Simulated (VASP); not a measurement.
# Sn (Fd-3m) in VASP: notebook

The runs below take Sn through single point, relaxation of cell and atoms, with r2SCAN.

All numbers are computed with VASP 6.6.1; they aren't measurements. Logs are shortened: lines on timing, memory, paths and dates and some standing lists are left out, and cuts for length are marked.

## Step 1: The cell of the first run

Symmetry: Fd-3m, No. 227, cubic system. The conventional cell has a = 6.569 Å, b = 6.569 Å, c = 6.569 Å, α = 90.00°, β = 90.00°, γ = 90.00°. Sn (site symmetry -43m) has 4 Sn at 2.84 Å within 3.7 Å.

This isn't the form of Sn at room conditions, which is tetragonal (white tin).

## Step 2: Single point, r2SCAN

POSCAR reads:

```
Sn
1.0
    0.0000000000      3.2843643897      3.2843643897
    3.2843643897      0.0000000000      3.2843643897
    3.2843643897      3.2843643897      0.0000000000
Sn
2
Direct
    0.0000000000      0.0000000000      0.0000000000
    0.2500000000      0.2500000000      0.2500000000
```

INCAR.step1 reads:

```
SYSTEM = Sn
PREC     = Accurate       ! precision mode
ENCUT    = 550            ! plane-wave cutoff, eV
ISMEAR   = 1              ! smearing method
SIGMA    = 0.05           ! smearing width, eV
LREAL    = .False.        ! projectors in reciprocal space
LASPH    = .True.         ! aspherical terms in the spheres
NELM     = 120            ! most SCF steps
NBANDS   = 21             ! bands
GGA      = PE             ! functional
ALGO     = Normal         ! electronic algorithm
EDIFF    = 1E-5           ! SCF threshold, eV
LWAVE    = .True.         ! write WAVECAR
LCHARG   = .False.        ! write CHGCAR
GGA_COMPAT= .False.
```

INCAR.step2 reads:

```
SYSTEM = Sn
PREC     = Accurate       ! precision mode
ENCUT    = 550            ! plane-wave cutoff, eV
EDIFF    = 1E-6           ! SCF threshold, eV
ISMEAR   = 1              ! smearing method
SIGMA    = 0.05           ! smearing width, eV
LREAL    = .False.        ! projectors in reciprocal space
LASPH    = .True.         ! aspherical terms in the spheres
NELM     = 120            ! most SCF steps
ALGO     = Normal         ! electronic algorithm
ISIF     = 2              ! what is computed and relaxed
LWAVE    = .False.        ! write WAVECAR
LCHARG   = .False.        ! write CHGCAR
METAGGA  = R2SCAN         ! meta-GGA
LMIXTAU  = .True.       
NBANDS   = 21             ! bands
ISTART   = 1            
GGA_COMPAT= .False.
```

KPOINTS reads:

```
regular mesh
0
Gamma
  6 6 6
  0 0 0
```

Potentials or basis: VASP PAW PBE potentials, release 64 (Sn_d).

The run is started by

```console
$ cat potpaw_PBE.64/Sn_d/POTCAR > POTCAR
$ cp INCAR.step1 INCAR
$ mpirun -np 1 vasp_std > vasp.out
$ cp INCAR.step2 INCAR
$ mpirun -np 1 vasp_std > vasp.out
```

OUTCAR:

```text
SYSTEM = Sn
   PREC = Accurate
   ENCUT = 550
   EDIFF = 1E-6
   ISMEAR = 1
   LREAL = .False.
   LASPH = .True.
   NELM = 120
   ISIF = 2
   METAGGA = R2SCAN
   ISTART = 1

 ion  position               nearest neighbor table
   1  0.000  0.000  0.000-   2 2.84   2 2.84   2 2.84   2 2.84
   2  0.250  0.250  0.250-   1 2.84   1 2.84   1 2.84   1 2.84

  LATTYP: Found a face centered cubic cell.
 ALAT       =     6.5687287794

  Lattice vectors:

 A1 = (   0.0000000000,   3.2843643897,   3.2843643897)
 A2 = (   3.2843643897,   0.0000000000,   3.2843643897)
 A3 = (   3.2843643897,   3.2843643897,   0.0000000000)

Analysis of symmetry for initial positions (statically):
=====================================================================
 Subroutine PRICEL returns:
 Original cell was already a primitive cell.

 Routine SETGRP: Setting up the symmetry group for a
 face centered cubic supercell.

 Subroutine GETGRP returns: Found 48 space group operations
 (whereof 24 operations were pure point group operations)
 out of a pool of 48 trial point group operations.

The static configuration has the point symmetry T_d .
 The point group associated with its full space group is O_h .

Analysis of symmetry for dynamics (positions and initial velocities):
=====================================================================
 Subroutine PRICEL returns:
 Original cell was already a primitive cell.

 Routine SETGRP: Setting up the symmetry group for a
 face centered cubic supercell.

 Subroutine GETGRP returns: Found 48 space group operations
 (whereof 24 operations were pure point group operations)
 out of a pool of 48 trial point group operations.

The dynamic configuration has the point symmetry T_d .
 The point group associated with its full space group is O_h .

 Subroutine INISYM returns: Found 48 space group operations
 (whereof 24 operations are pure point group operations),
 and found     1 'primitive' translations

----------------------------------------------------------------------------------------

                                     Primitive cell

  volume of cell :      70.8572

  direct lattice vectors                    reciprocal lattice vectors
     0.000000000  3.284364390  3.284364390    -0.152236458  0.152236458  0.152236458
     3.284364390  0.000000000  3.284364390     0.152236458 -0.152236458  0.152236458
     3.284364390  3.284364390  0.000000000     0.152236458  0.152236458 -0.152236458

  length of vectors
     4.644792664  4.644792664  4.644792664     0.263681279  0.263681279  0.263681279

  position of ions in fractional coordinates (direct lattice)
     0.000000000  0.000000000  0.000000000
     0.250000000  0.250000000  0.250000000

  ion indices of the primitive-cell ions
   primitive index   ion index
                 1           1
                 2           2

----------------------------------------------------------------------------------------

 KPOINTS: regular mesh

Automatic generation of k-mesh.
 Grid dimensions read from file:
 generate k-points for:    6    6    6

 Generating k-lattice:

  Cartesian coordinates                     Fractional coordinates (reciprocal lattice)
    -0.025372743  0.025372743  0.025372743     0.166666667  0.000000000  0.000000000
     0.025372743 -0.025372743  0.025372743     0.000000000  0.166666667  0.000000000
     0.025372743  0.025372743 -0.025372743     0.000000000  0.000000000  0.166666667

  Length of vectors
     0.043946880  0.043946880  0.043946880

  Shift w.r.t. Gamma in fractional coordinates (k-lattice)
     0.000000000  0.000000000  0.000000000

 Subroutine IBZKPT returns following result:
 ===========================================

 Found     16 irreducible k-points:

 Following reciprocal coordinates:
            Coordinates               Weight
  0.000000  0.000000  0.000000      1.000000
  0.166667  0.000000  0.000000      8.000000
  0.333333  0.000000  0.000000      8.000000
  0.500000  0.000000  0.000000      4.000000
  0.166667  0.166667  0.000000      6.000000
  0.333333  0.166667  0.000000     24.000000
[... 8 lines left out ...]
 -0.333333  0.333333  0.166667     24.000000
 -0.333333  0.500000  0.166667     12.000000
   k-points           NKPTS =     16   k-points in BZ     NKDIM =     16   number of bands    NBANDS=     21
   number of dos      NEDOS =    301   number of ions     NIONS =      2
   total plane-waves  NPLWV =  46656
   dimension x,y,z NGX =    36 NGY =   36 NGZ =   36
   dimension x,y,z NGXF=    72 NGYF=   72 NGZF=   72
   ions per type =               2
   NGX,Y,Z   is equivalent  to a cutoff of  12.89, 12.89, 12.89 a.u.
   NGXF,Y,Z  is equivalent  to a cutoff of  25.77, 25.77, 25.77 a.u.
 SYSTEM =  Sn
   PREC   = accura    normal or accurate (medium, high low for compatibility)
   ISTART =      1    job   : 0-new  1-cont  2-samecut
   ICHARG =      0    charge: 1-file 2-atom 10-const
   ISPIN  =      1    spin polarized calculation?
   LNONCOLLINEAR =      F non collinear calculations
   LSORBIT =      F    spin-orbit coupling
   LASPH  =      T    aspherical Exc in radial PAW
   ENCUT  =  550.0 eV  40.42 Ry    6.36 a.u.   8.88  8.88  8.88*2*pi/ulx,y,z
   NELM   =    120;   NELMIN=  2; NELMDL=  0     # of ELM steps
   EDIFF  = 0.1E-05   stopping-criterion for ELM
   LREAL  =      F    real-space projection
   EDIFFG = 0.1E-04   stopping-criterion for IOM
   NSW    =      0    number of steps for IOM
   IBRION =     -1    ionic relax: 0-MD 1-quasi-New 2-CG
   NFREE  =      0    steps in history (QN), initial steepest desc. (CG)
   ISIF   =      2    stress and relaxation
   ISYM   =      2    0-nonsym 1-usesym 2-fastsym
   POTIM  = 0.5000    time-step for ionic-motion
   TEBEG  =    0.0;   TEEND  =   0.0 temperature during run
   PSTRESS=    0.0 pullay stress
   NELECT =      28.0000    total number of electrons
   NUPDOWN=      -1.0000    fix difference up-down
   EMIN   =  10.00;   EMAX   =-10.00  energy-range for DOS
   EFERMI =   0.00;   METHOD = LEGACY
   ISMEAR =     1;   SIGMA  =   0.05  broadening in eV -4-tet -1-fermi 0-gaus
   EFERMI_NEDOS =   21; number of points for ismear=-14 and -15
   IALGO  =     38    algorithm
   IMIX   =      4    mixing-type and parameters
     AMIX     =   0.40;   BMIX     =  1.00
     AMIX_MAG =   1.60;   BMIX_MAG =  1.00
  volume/ion in A,a.u.               =      35.43       239.08
  Fermi-wavevector in a.u.,A,eV,Ry     =   1.201341  2.270205 19.636192  1.443219
  Thomas-Fermi vector in A             =   2.337152
   LORBIT       =      0    0 simple, 1 ext, 2 COOP (PROOUT), +10 PAW based schemes
   METAGGA = R2SCAN    functional components
   LHFCALC =     F    Hartree Fock is set to
   AEXX    =    0.0000 exact exchange contribution
   IVDW    =     0    specifies the selected vdW correction
   LEPSILON=     F    determine dielectric tensor
   LRPA    =     F    only Hartree local field effects (RPA)
 non-spin polarized calculation
 Methfessel and Paxton  Order N= 1 SIGMA  =   0.05
  energy-cutoff  :      550.00
  volume of cell :       70.86
 maximum number of plane-waves:      2090
   NGX = 17   NGY = 17   NGZ = 17

 number of electron      27.9999984 magnetization

 Free energy of the ion-electron system (eV)
  ---------------------------------------------------
  ext. energy  EPLUGINS =         0.00000000
  ---------------------------------------------------
  free energy    TOTEN  =       -49.46351244 eV

  energy without entropy =      -49.46341734  energy(sigma->0) =      -49.46348074

 E-fermi :   5.2208     XC(G=0):  -9.4157

 val. band max:        5.2097351948   @ k =   0.0000   0.0000   0.0000
 cond. band min:       5.2659988044   @ k =   0.5000   0.0000   0.0000
 fundamental gap:      0.0562636096
 Fermi energy:         5.2208231250

 k-point     1 :       0.0000    0.0000    0.0000
  band No.  band energies     occupation
      1     -17.1254      2.00000
      2     -17.1254      2.00000
      3     -17.1254      2.00000
      4     -17.0639      2.00000
      5     -17.0639      2.00000
      6     -16.7696      2.00000
[... 13 lines left out ...]
     20      13.3783      0.00000
     21      13.3783      0.00000

 k-point     2 :       0.1667    0.0000    0.0000
  band No.  band energies     occupation
      1     -17.1408      2.00000
      2     -17.1408      2.00000
      3     -17.1192      2.00000
      4     -17.0412      2.00000
      5     -17.0412      2.00000
      6     -16.7950      2.00000
[... 13 lines left out ...]
     20      12.3891      0.00000
     21      12.3891      0.00000

 k-point     3 :       0.3333    0.0000    0.0000
  band No.  band energies     occupation
      1     -17.1561      2.00000
      2     -17.1561      2.00000
      3     -17.1064      2.00000
      4     -17.0138      2.00000
      5     -17.0138      2.00000
      6     -16.8161      2.00000
[... 13 lines left out ...]
     20      12.8110      0.00000
     21      12.8110      0.00000

 k-point     4 :       0.5000    0.0000    0.0000
  band No.  band energies     occupation
      1     -17.1605      2.00000
      2     -17.1605      2.00000
      3     -17.0996      2.00000
      4     -17.0051      2.00000
      5     -17.0051      2.00000
      6     -16.8214      2.00000
[... 13 lines left out ...]
     20      14.3348      0.00000
     21      14.3892      0.00000

 k-point     5 :       0.1667    0.1667    0.0000
  band No.  band energies     occupation
      1     -17.1394      2.00000
      2     -17.1394      2.00000
      3     -17.1331      2.00000
      4     -17.0426      2.00000
      5     -17.0154      2.00000
      6     -16.8414      2.00000
[... 13 lines left out ...]
     20      12.1122      0.00000
     21      13.7024      0.00000
[... 190 lines left out ...]
     20      14.7689      0.00000
     21      15.9378      0.00000

 k-point    14 :       0.5000    0.3333    0.1667
  band No.  band energies     occupation
      1     -17.1811      2.00000
      2     -17.1754      2.00000
      3     -17.0671      2.00000
      4     -16.9856      2.00000
      5     -16.9409      2.00000
      6     -16.9160      2.00000
[... 13 lines left out ...]
     20      13.5139      0.00000
     21      15.3170      0.00000

 k-point    15 :      -0.3333    0.3333    0.1667
  band No.  band energies     occupation
      1     -17.1944      2.00000
      2     -17.1802      2.00000
      3     -17.0354      2.00000
      4     -16.9604      2.00000
      5     -16.9317      2.00000
      6     -16.9208      2.00000
[... 13 lines left out ...]
     20      14.8706      0.00000
     21      15.2549      0.00000

 k-point    16 :      -0.3333    0.5000    0.1667
  band No.  band energies     occupation
      1     -17.1884      2.00000
      2     -17.1884      2.00000
      3     -17.0045      2.00000
      4     -17.0045      2.00000
      5     -16.9116      2.00000
      6     -16.9116      2.00000
[... 13 lines left out ...]
     20      14.4957      0.00000
     21      15.7892      0.00000

------------------------ aborting loop because EDIFF is reached ----------------------------------------

  FORCE on cell =-STRESS in cart. coord.  units (eV):
  Direction    XX          YY          ZZ          XY          YZ          ZX
  --------------------------------------------------------------------------------------
  -------------------------------------------------------------------------------------
  Total       -0.0277354     -0.0277354     -0.0277354      0.0000000      0.0000000      0.0000000
  in kB       -0.6271349     -0.6271349     -0.6271349      0.0000000      0.0000000      0.0000000
  external PRESSURE =      -0.6271349 kB  Pullay stress =       0.0000000 kB

 VOLUME and BASIS-vectors are now :
 -----------------------------------------------------------------------------
  energy-cutoff  :      550.00
  volume of cell :       70.86
      direct lattice vectors                 reciprocal lattice vectors
     0.000000000  3.284364390  3.284364390    -0.152236458  0.152236458  0.152236458
     3.284364390  0.000000000  3.284364390     0.152236458 -0.152236458  0.152236458
     3.284364390  3.284364390  0.000000000     0.152236458  0.152236458 -0.152236458

 POSITION                                       TOTAL-FORCE (eV/Angst)
 -----------------------------------------------------------------------------------
      0.00000      0.00000      0.00000        -0.000000     -0.000000     -0.000000
      1.64218      1.64218      1.64218         0.000000      0.000000      0.000000
 -----------------------------------------------------------------------------------
    total drift:                                0.000000      0.000000      0.000000

  FREE ENERGIE OF THE ION-ELECTRON SYSTEM (eV)
  ---------------------------------------------------
  free  energy   TOTEN  =       -49.4635124425 eV

  energy  without entropy=      -49.4634173432  energy(sigma->0) =      -49.46348074
```

Run time: 75 s. Hardware: 1 thread of Intel Xeon 8481C, shared host; peak memory 0.22 GiB.

What came out:

```yaml
Free_energy: -49.4635 eV
Pressure: -0.1 GPa
Band_gap_on_the_k_mesh: zero (filled and empty bands touch)
```

Caveat: the PAW data sets were made with another functional, which shifts forces and pressure a little; spin-orbit coupling is left out, which moves the levels of the heavy elements.

(Continued in part 2 of 2.)

The gap in the log of VASP goes by the Fermi energy; the results here count the filled bands.